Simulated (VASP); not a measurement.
# NiO (Fm-3m) in VASP: single point with PBEsol+U

Aim: the single point of NiO with PBEsol+U.

Everything below comes from runs of VASP 6.6.1. Logs are shortened: lines on timing, memory, paths and dates and some standing lists are left out, and cuts for length are marked.

### 1 The cell of the first run

It takes space group Fm-3m (No. 225, cubic). The conventional cell has a = 4.183 Å, b = 4.183 Å, c = 4.183 Å, α = 90.00°, β = 90.00°, γ = 90.00°. Within 2.8 Å of Ni (site symmetry m-3m) lie 6 O at 2.09 Å. Within 2.8 Å of O (site symmetry m-3m) lie 6 Ni at 2.09 Å.

### 2 Single point, PBEsol+U, collinear spin, ferromagnetic start

INCAR reads:

```
SYSTEM = NiO
PREC = Accurate ; ENCUT = 520
EDIFF = 1E-6 ; ISMEAR = 0
SIGMA = 0.05 ; LREAL = .FALSE.
LASPH = .TRUE. ; NELM = 150
ALGO = Normal ; ISIF = 2
LWAVE = .FALSE. ; LCHARG = .TRUE.
ISPIN = 2 ; MAGMOM = 2 2 0 0
LORBIT = 11 ; LMAXMIX = 4
LDAU = .TRUE. ; LDAUTYPE = 2
LDAUL = 2 -1 ; LDAUU = 5.5 0
LDAUJ = 0 0 ; LDAUPRINT = 1
GGA = PS ; LELF = .TRUE.
LVHAR = .TRUE. ; NBANDS = 28
```

KPOINTS reads:

```
regular mesh
0
G
  9 9 9
  0 0 0
```

POSCAR reads:

```
NiO
1.0
    0.0000000000      2.0913095100      2.0913095100
    2.0913095100      0.0000000000      2.0913095100
    4.1826190200      4.1826190200      0.0000000000
Ni O
2 2
Direct
    0.0000000000      0.0000000000      0.0000000000
    0.0000000000      0.0000000000      0.5000000000
    0.5000000000      0.5000000000      0.2500000000
    0.5000000000      0.5000000000      0.7500000000
```

Potentials or basis: VASP PAW PBE potentials, release 64 (Ni, O).

Started as:

```sh
$ cat potpaw_PBE.64/Ni/POTCAR potpaw_PBE.64/O/POTCAR > POTCAR
$ mpirun -np 1 vasp_std > vasp.out
```

OUTCAR:

```text
SYSTEM = NiO
   PREC = Accurate
   ENCUT = 520
   EDIFF = 1E-6
   ISMEAR = 0
   LREAL = .FALSE.
   LASPH = .TRUE.
   NELM = 150
   ISIF = 2
   ISPIN = 2
   LORBIT = 11
   GGA = PS

 ion  position               nearest neighbor table
   1  0.000  0.000  0.000-   4 2.09   3 2.09   4 2.09   3 2.09   4 2.09   3 2.09   2 2.96   2 2.96
                             2 2.96   2 2.96   2 2.96   2 2.96
   2  0.000  0.000  0.500-   3 2.09   3 2.09   4 2.09   3 2.09   4 2.09   4 2.09   1 2.96   1 2.96
                             1 2.96   1 2.96   1 2.96   1 2.96
   3  0.500  0.500  0.250-   1 2.09   1 2.09   2 2.09   1 2.09   2 2.09   2 2.09
   4  0.500  0.500  0.750-   2 2.09   1 2.09   2 2.09   1 2.09   2 2.09   1 2.09

  LATTYP: Found a trigonal (rhomboedric) cell.
 ALAT       =     5.1226411937
 COS(alpha) =     0.8333333333

  Lattice vectors:

 A1 = (   4.1826190200,   2.0913095100,  -2.0913095100)
 A2 = (   2.0913095100,   2.0913095100,  -4.1826190200)
 A3 = (   2.0913095100,   4.1826190200,  -2.0913095100)

Analysis of symmetry for initial positions (statically):
=====================================================================
 Subroutine PRICEL returns following result:

  LATTYP: Found a face centered cubic cell.
 ALAT       =     4.1826190200
[... 12 lines left out ...]
 Subroutine GETGRP returns: Found 12 space group operations
 (whereof 12 operations were pure point group operations)
 out of a pool of 12 trial point group operations.

The static configuration has the point symmetry D_3d.

Analysis of symmetry for dynamics (positions and initial velocities):
=====================================================================
 Subroutine PRICEL returns following result:

  LATTYP: Found a face centered cubic cell.
 ALAT       =     4.1826190200
[... 12 lines left out ...]
 Subroutine GETGRP returns: Found 12 space group operations
 (whereof 12 operations were pure point group operations)
 out of a pool of 12 trial point group operations.

The dynamic configuration has the point symmetry D_3d.

Analysis of structural, dynamic, and magnetic symmetry:
=====================================================================
 Subroutine PRICEL returns following result:

  LATTYP: Found a face centered cubic cell.
 ALAT       =     4.1826190200
[... 12 lines left out ...]
 Subroutine GETGRP returns: Found 12 space group operations
 (whereof 12 operations were pure point group operations)
 out of a pool of 12 trial point group operations.

The overall configuration has the point symmetry D_3d.

 Subroutine INISYM returns: Found 12 space group operations
 (whereof 12 operations are pure point group operations),
 and found     2 'primitive' translations

----------------------------------------------------------------------------------------

                                     Primitive cell

  volume of cell :      18.2930

  direct lattice vectors                    reciprocal lattice vectors
     0.000000000  2.091309510  2.091309510    -0.239084649  0.239084649  0.239084649
     2.091309510  0.000000000  2.091309510     0.239084649 -0.239084649  0.239084649
     2.091309510  2.091309510  0.000000000     0.239084649  0.239084649 -0.239084649

  length of vectors
     2.957558272  2.957558272  2.957558272     0.414106759  0.414106759  0.414106759

  position of ions in fractional coordinates (direct lattice)
     0.000000000  0.000000000  0.000000000
     0.500000000  0.500000000  0.500000000

  ion indices of the primitive-cell ions
   primitive index   ion index
                 1           1
                 2           3

----------------------------------------------------------------------------------------

 KPOINTS: regular mesh

Automatic generation of k-mesh.
 Grid dimensions read from file:
 generate k-points for:    9    9    9

 Generating k-lattice:

  Cartesian coordinates                     Fractional coordinates (reciprocal lattice)
    -0.026564961  0.026564961  0.026564961     0.111111111  0.000000000  0.000000000
     0.026564961 -0.026564961  0.026564961     0.000000000  0.111111111  0.000000000
     0.013282480  0.013282480 -0.013282480     0.000000000  0.000000000  0.111111111

  Length of vectors
     0.046011862  0.046011862  0.023005931

  Shift w.r.t. Gamma in fractional coordinates (k-lattice)
[... 79 lines left out ...]
   U (eV)           for each species LDAUU =   5.5  0.0
   J (eV)           for each species LDAUJ =   0.0  0.0
   GGA     = PS    functional components
   LHFCALC =     F    Hartree Fock is set to
   AEXX    =    0.0000 exact exchange contribution
   IVDW    =     0    specifies the selected vdW correction
   LEPSILON=     F    determine dielectric tensor
   LRPA    =     F    only Hartree local field effects (RPA)
 spin polarized calculation
 Gauss-broadening in eV      SIGMA  =   0.05
  energy-cutoff  :      520.00
  volume of cell :       36.59
 maximum number of plane-waves:      1020
 NGX is ok and might be reduce to    24

atom =   1  type =  1  l = 2

 onsite density matrix

spin component  1

  0.9811  0.0000 -0.0000  0.0000 -0.0000
  0.0000  0.9811 -0.0000 -0.0000  0.0000
 -0.0000 -0.0000  1.0339 -0.0000  0.0000
  0.0000 -0.0000 -0.0000  0.9811 -0.0000
 -0.0000  0.0000  0.0000 -0.0000  1.0339

spin component  2

  0.9790  0.0000 -0.0000  0.0000  0.0000
  0.0000  0.9790 -0.0000 -0.0000  0.0000
 -0.0000 -0.0000  0.1539 -0.0000  0.0000
  0.0000 -0.0000 -0.0000  0.9790 -0.0000
  0.0000  0.0000  0.0000 -0.0000  0.1539

 occupancies and eigenvectors

  o =  0.1539  v =  0.0000  0.0000  0.0000  0.0000  0.0000 -0.0000 -0.0000 -0.9998 -0.0000  0.0203      0.0000  0.0000  0.0000  0.0000  0.0000  0.0000  0.0000  0.0000  0.0000  0.0000
  o =  0.1539  v =  0.0000  0.0000  0.0000  0.0000  0.0000  0.0000 -0.0000  0.0203  0.0000  0.9998      0.0000  0.0000  0.0000  0.0000  0.0000  0.0000  0.0000  0.0000  0.0000  0.0000
  o =  0.9790  v =  0.0000  0.0000  0.0000  0.0000  0.0000  0.5774 -0.5774  0.0000 -0.5774  0.0000      0.0000  0.0000  0.0000  0.0000  0.0000  0.0000  0.0000  0.0000  0.0000  0.0000
  o =  0.9790  v =  0.0000  0.0000  0.0000  0.0000  0.0000  0.1658 -0.6095 -0.0000  0.7753 -0.0000      0.0000  0.0000  0.0000  0.0000  0.0000  0.0000  0.0000  0.0000  0.0000  0.0000
  o =  0.9790  v =  0.0000  0.0000  0.0000  0.0000  0.0000 -0.7995 -0.5433  0.0000 -0.2562 -0.0000      0.0000  0.0000  0.0000  0.0000  0.0000  0.0000  0.0000  0.0000  0.0000  0.0000
  o =  0.9811  v =  0.5774 -0.5774  0.0000 -0.5774 -0.0000  0.0000  0.0000  0.0000  0.0000  0.0000      0.0000  0.0000  0.0000  0.0000  0.0000  0.0000  0.0000  0.0000  0.0000  0.0000
  o =  0.9811  v =  0.7575  0.1149  0.0000  0.6426  0.0000  0.0000  0.0000  0.0000  0.0000  0.0000      0.0000  0.0000  0.0000  0.0000  0.0000  0.0000  0.0000  0.0000  0.0000  0.0000
  o =  0.9811  v = -0.3047 -0.8084 -0.0000  0.5037  0.0000  0.0000  0.0000  0.0000  0.0000  0.0000      0.0000  0.0000  0.0000  0.0000  0.0000  0.0000  0.0000  0.0000  0.0000  0.0000
  o =  1.0339  v =  0.0000  0.0000 -0.0000 -0.0000  1.0000  0.0000  0.0000  0.0000  0.0000  0.0000      0.0000  0.0000  0.0000  0.0000  0.0000  0.0000  0.0000  0.0000  0.0000  0.0000
  o =  1.0339  v = -0.0000 -0.0000  1.0000 -0.0000  0.0000  0.0000  0.0000  0.0000  0.0000  0.0000      0.0000  0.0000  0.0000  0.0000  0.0000  0.0000  0.0000  0.0000  0.0000  0.0000

atom =   2  type =  1  l = 2

 onsite density matrix

spin component  1

  0.9811  0.0000 -0.0000  0.0000  0.0000
  0.0000  0.9811 -0.0000 -0.0000  0.0000
 -0.0000 -0.0000  1.0339 -0.0000  0.0000
  0.0000 -0.0000 -0.0000  0.9811 -0.0000
  0.0000  0.0000  0.0000 -0.0000  1.0339

spin component  2

  0.9790  0.0000 -0.0000  0.0000 -0.0000
  0.0000  0.9790 -0.0000 -0.0000  0.0000
 -0.0000 -0.0000  0.1539 -0.0000  0.0000
  0.0000 -0.0000 -0.0000  0.9790 -0.0000
 -0.0000  0.0000  0.0000 -0.0000  0.1539

 occupancies and eigenvectors

  o =  0.1539  v =  0.0000  0.0000  0.0000  0.0000  0.0000 -0.0000 -0.0000 -0.0262  0.0000  0.9997      0.0000  0.0000  0.0000  0.0000  0.0000  0.0000  0.0000  0.0000  0.0000  0.0000
  o =  0.1539  v =  0.0000  0.0000  0.0000  0.0000  0.0000 -0.0000 -0.0000 -0.9997 -0.0000 -0.0262      0.0000  0.0000  0.0000  0.0000  0.0000  0.0000  0.0000  0.0000  0.0000  0.0000
  o =  0.9790  v =  0.0000  0.0000  0.0000  0.0000  0.0000  0.5774 -0.5774  0.0000 -0.5774 -0.0000      0.0000  0.0000  0.0000  0.0000  0.0000  0.0000  0.0000  0.0000  0.0000  0.0000
  o =  0.9790  v =  0.0000  0.0000  0.0000  0.0000  0.0000  0.1699  0.7766 -0.0000 -0.6067  0.0000      0.0000  0.0000  0.0000  0.0000  0.0000  0.0000  0.0000  0.0000  0.0000  0.0000
  o =  0.9790  v =  0.0000  0.0000  0.0000  0.0000  0.0000  0.7986  0.2522 -0.0000  0.5464 -0.0000      0.0000  0.0000  0.0000  0.0000  0.0000  0.0000  0.0000  0.0000  0.0000  0.0000
  o =  0.9811  v =  0.5774 -0.5774  0.0000 -0.5774 -0.0000  0.0000  0.0000  0.0000  0.0000  0.0000      0.0000  0.0000  0.0000  0.0000  0.0000  0.0000  0.0000  0.0000  0.0000  0.0000
  o =  0.9811  v =  0.8165  0.4021  0.0001  0.4144  0.0000  0.0000  0.0000  0.0000  0.0000  0.0000      0.0000  0.0000  0.0000  0.0000  0.0000  0.0000  0.0000  0.0000  0.0000  0.0000
  o =  0.9811  v = -0.0071 -0.7106 -0.0000  0.7035  0.0001  0.0000  0.0000  0.0000  0.0000  0.0000      0.0000  0.0000  0.0000  0.0000  0.0000  0.0000  0.0000  0.0000  0.0000  0.0000
  o =  1.0339  v =  0.0000  0.0000  0.0000 -0.0000  1.0000  0.0000  0.0000  0.0000  0.0000  0.0000      0.0000  0.0000  0.0000  0.0000  0.0000  0.0000  0.0000  0.0000  0.0000  0.0000
  o =  1.0339  v = -0.0000 -0.0000  1.0000 -0.0000 -0.0000  0.0000  0.0000  0.0000  0.0000  0.0000      0.0000  0.0000  0.0000  0.0000  0.0000  0.0000  0.0000  0.0000  0.0000  0.0000

 number of electron      32.0000011 magnetization       4.0000021

 Free energy of the ion-electron system (eV)
  ---------------------------------------------------
  ext. energy  EPLUGINS =         0.00000000
  ---------------------------------------------------
  free energy    TOTEN  =       -22.15097733 eV

  energy without entropy =      -22.15097733  energy(sigma->0) =      -22.15097733

 E-fermi :   6.9641     XC(G=0): -12.8866

 val. band max:        6.7085028582   @ k =   0.0000   0.0000   0.0000
 cond. band min:       8.6432315580   @ k =   0.0000   0.0000   0.0000
 fundamental gap:      1.9347286998
 Fermi energy:         6.9640576837

 spin component 1

 k-point     1 :       0.0000    0.0000    0.0000
  band No.  band energies     occupation
      1     -12.2600      1.00000
      2     -10.7964      1.00000
      3      -1.0362      1.00000
      4      -0.3642      1.00000
      5      -0.3642      1.00000
      6       0.9952      1.00000
[... 1481 lines left out ...]
     27      24.5049      0.00000
     28      28.3790      0.00000

 [... further k-points ...]

------------------------ aborting loop because EDIFF is reached ----------------------------------------

  FORCE on cell =-STRESS in cart. coord.  units (eV):
  Direction    XX          YY          ZZ          XY          YZ          ZX
  --------------------------------------------------------------------------------------
  -------------------------------------------------------------------------------------
  Total       -1.6964801     -1.6964801     -1.6964801      0.0000500     -0.0000500     -0.0000500
  in kB      -74.2924054    -74.2924054    -74.2924054      0.0021910     -0.0021910     -0.0021910
  external PRESSURE =     -74.2924054 kB  Pullay stress =       0.0000000 kB

 VOLUME and BASIS-vectors are now :
 -----------------------------------------------------------------------------
  energy-cutoff  :      520.00
  volume of cell :       36.59
      direct lattice vectors                 reciprocal lattice vectors
     0.000000000  2.091309510  2.091309510    -0.239084649  0.239084649  0.239084649
     2.091309510  0.000000000  2.091309510     0.239084649 -0.239084649  0.239084649
     4.182619020  4.182619020  0.000000000     0.119542324  0.119542324 -0.119542324

 POSITION                                       TOTAL-FORCE (eV/Angst)
 -----------------------------------------------------------------------------------
      0.00000      0.00000      0.00000        -0.000000      0.000000      0.000000
      2.09131      2.09131      0.00000        -0.000000     -0.000000      0.000000
      2.09131      2.09131      2.09131         0.000000     -0.000000     -0.000000
      4.18262      4.18262      2.09131         0.000000      0.000000     -0.000000
 -----------------------------------------------------------------------------------
    total drift:                                0.000000     -0.000000     -0.000000

  FREE ENERGIE OF THE ION-ELECTRON SYSTEM (eV)
  ---------------------------------------------------
  free  energy   TOTEN  =       -22.1509773292 eV

  energy  without entropy=      -22.1509773292  energy(sigma->0) =      -22.15097733

 total charge

# of ion       s       p       d       tot
------------------------------------------
    1        0.346   0.427   8.228   9.001
    2        0.346   0.427   8.228   9.001
    3        1.542   3.452   0.000   4.994
    4        1.542   3.452   0.000   4.994
--------------------------------------------------
tot          3.777   7.758  16.456  27.991

 magnetization (x)

# of ion       s       p       d       tot
------------------------------------------
    1        0.011   0.014   1.764   1.789
    2        0.011   0.014   1.764   1.789
    3        0.020   0.179   0.000   0.198
    4        0.020   0.179   0.000   0.198
--------------------------------------------------
tot          0.062   0.384   3.528   3.974
```

Wall time 5.6 min (1 thread of Oxide Virtual Turin-like, shared host); peak memory 0.25 GiB.

Results:

| Item | Value |
| --- | --- |
| Free energy | -22.1510 eV |
| Pressure | -7.4 GPa |
| Band gap on the k mesh | 1.93 eV |
| Net moment | 4.00 μB per cell |
| Site moments | Ni +1.79; O +0.20 μB |
| Valence electrons inside the program's atomic spheres | Ni 9.00; O 4.99 |

Eigenvalues of the final occupation matrices:
| site | spin | trace | eigenvalues |
| --- | --- | --- | --- |
| site 1 d | 1 | 5.01 | 0.98 0.98 0.98 1.03 1.03 |
| site 1 d | 2 | 3.24 | 0.15 0.15 0.98 0.98 0.98 |
| site 2 d | 1 | 5.01 | 0.98 0.98 0.98 1.03 1.03 |
| site 2 d | 2 | 3.24 | 0.15 0.15 0.98 0.98 0.98 |

Caveat: the cell stands under tension; the PAW data sets were made with another functional, which shifts forces and pressure a little; an odd mesh through Γ misses points on the zone boundary, where band edges can lie.
